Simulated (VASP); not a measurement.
Wanted: the native input for a VASP 6.6.1 run.

| Item | Value |
| --- | --- |
| Task | single point |
| Functional | PBE |
| Potentials or basis | VASP PAW PBE potentials, release 64 (Ru_pv, C) |
| Cutoff | 600 eV |
| k mesh | 4 × 4 × 3 |
| Occupations | gaussian, width 0.2 eV |
| Spin | no spin polarisation |
| Dipole correction | no |
| Further INCAR settings | ALGO = Normal; EDIFF = 1e-06; NBANDS = 33 |

The structure of Ru2C5 lies in POSCAR:

```
Ru2C5
1.0
    4.8447255194     -0.0000000031      0.0000000000
   -2.4223627570      4.1956553757      0.0000000000
    0.0000000000      0.0000000000      4.6200863831
Ru C
2 5
Direct
    0.0000000000      0.0000000000      0.0000000000
    0.0000000000      0.0000000000      0.5000000000
    0.3333333333      0.6666666667      0.5000000000
    0.6666666667      0.3333333333      0.5000000000
    0.5000000000      0.0000000000      0.5000000000
    0.0000000000      0.5000000000      0.5000000000
    0.5000000000      0.5000000000      0.5000000000
```

The cell was generated, and may not be a known phase.

One way to write it, as run:

INCAR

```
ALGO     = Normal         # electronic algorithm
EDIFF    = 1E-6           # SCF threshold, eV
ENCUT    = 600            # plane-wave cutoff, eV
GGA      = PE             # functional
GGA_COMPAT= F            
ISIF     = 2              # what is computed and relaxed
ISMEAR   = 0              # smearing method
LASPH    = T              # aspherical terms in the spheres
LCHARG   = T              # write CHGCAR
LELF     = T              # ELF
LREAL    = F              # projectors in reciprocal space
LVHAR    = T            
LWAVE    = F              # write WAVECAR
NBANDS   = 33             # bands
NELM     = 120            # most SCF steps
PREC     = Accurate       # precision mode
SIGMA    = 0.2            # smearing width, eV
```

KPOINTS

```
k-points
0
Gamma
  4 4 3
```

Potentials or basis: VASP PAW PBE potentials, release 64 (Ru_pv, C).

The run is started by

```sh
$ cat potpaw_PBE.64/Ru_pv/POTCAR potpaw_PBE.64/C/POTCAR > POTCAR
$ mpirun -np 1 vasp_std > vasp.out
```

It gave:

The pressure is 0.0 GPa and the band gap on the k mesh is zero (bands 24 and 25 overlap by 0.68 eV).

Caveat: the k points lie up to 0.45 Å⁻¹ apart, too coarse for converged energies and pressures of a metal.

Run time: 80 s on 1 thread of Intel(R) Xeon(R) Processor (Emerald Rapids), with other jobs on the host, peak memory 0.24 GiB.
